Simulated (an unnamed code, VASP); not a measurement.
Se3O2: VASP beside the unnamed code

File INCAR:

```
SYSTEM = Se3O2
PREC     = Accurate       ! precision mode
ENCUT    = 600            ! plane-wave cutoff, eV
EDIFF    = 1E-6           ! SCF threshold, eV
ISMEAR   = 0              ! smearing method
SIGMA    = 0.1            ! smearing width, eV
LREAL    = .False.        ! projectors in reciprocal space
LASPH    = .True.         ! aspherical terms in the spheres
NELM     = 100            ! most SCF steps
ALGO     = Fast           ! electronic algorithm
ISIF     = 3              ! what is computed and relaxed
LWAVE    = .False.        ! write WAVECAR
LCHARG   = .False.        ! write CHGCAR
GGA      = PE             ! functional
IBRION   = 2              ! ionic algorithm
NSW      = 100            ! ionic steps
EDIFFG   = -0.01          ! ionic threshold
```

File KPOINTS:

```
regular mesh
0
Gamma
  12 12 4
  0 0 0
```

POSCAR

```
Se3O2
1.0
    3.2685885492      0.0000000000      0.0000000000
   -1.6342942746      2.8306807181      0.0000000000
    0.0000000000      0.0000000000      9.2646524402
Se O
3 2
Direct
    0.0000000000      0.0000000000      0.0000000000
    0.3333333333      0.6666666667      0.5965289665
    0.6666666667      0.3333333333      0.4034710335
    0.3333333333      0.6666666667      0.1105160789
    0.6666666667      0.3333333333      0.8894839211
```

Input for the unnamed code:

```yaml
crystal:
  lattice:
    - [3.2685885492, 0.0, 0.0]
    - [-1.6342942746, 2.8306807181, 0.0]
    - [0.0, 0.0, 9.2646524402]
  atoms:
    - { symbol: Se, position: [0.0, 0.0, 0.0] }
    - { symbol: Se, position: [0.3333333333, 0.6666666667, 0.5965289665] }
    - { symbol: Se, position: [0.6666666667, 0.3333333333, 0.4034710335] }
    - { symbol: O, position: [0.3333333333, 0.6666666667, 0.1105160789] }
    - { symbol: O, position: [0.6666666667, 0.3333333333, 0.8894839211] }
basis:
  ecutwfc: 420
kpoints:
  mp_grid: { grid: [12, 12, 4] }
hamiltonian:
  xc: pbe
scf:
  occupations: { method: gaussian, width: 0.1 }
output:
  forces: true
  stress: true
  eigenvalues: true
  write_density: true
  write_potential: true
  elf: true
  volumetric_format: npy
relax:
  adjacent_minimum: "off"
  f_tol: 0.01
  max_steps: 80
  cell: { stress_tol: 0.05 }
```

Alike in both runs: task relaxation of cell and atoms; functional PBE; k mesh 12 × 12 × 4; occupations gaussian, width 0.1 eV; no spin polarisation.

```csv
,VASP,unnamed code
version,VASP 6.6.1,unnamed code
potentials or method,"VASP PAW PBE potentials, release 64 (Se, O)","scalar-relativistic, plane waves, PAW"
plane-wave cutoff (eV),600,420
valence electrons in the cell,30,60
```

|  | VASP | unnamed code | unnamed code less VASP |
| --- | --- | --- | --- |
| gap on the k mesh at the Fermi level, each at its own relaxed structure (eV) | none | none | - |
| relaxed volume (Å³/atom) | 17.84 | 17.96 | +0.116 |
| relaxed length of the cell vector where the two differ most in proportion (Å) | 9.810 | 9.890 | +0.0799 |

A gap of «none» marks a metal or a gap that the smearing closes. VASP's potentials hold 30 valence electrons a cell and the unnamed code's 60, so a difference there can come from the potentials and not from the codes.

How long it took:

|  | VASP | unnamed code |
| --- | --- | --- |
| wall time | not given | 136 s |
| run on | 1 core | 1 thread |
| processor | virtual AMD Turin | Intel Xeon 6975P-C (Granite Rapids) |
| launch command | `mpirun -np 1 vasp_std > vasp.out` | `dft run input.yaml --threads 1 --pin off --max-ram 2560MiB --backend cpu --events-out ev --progress --plain --runs-dir out` |

Each run was timed once on a host shared with other jobs, which can slow it. The unnamed code's time covers its whole relaxation, of 14 steps. The unnamed code was a development build.
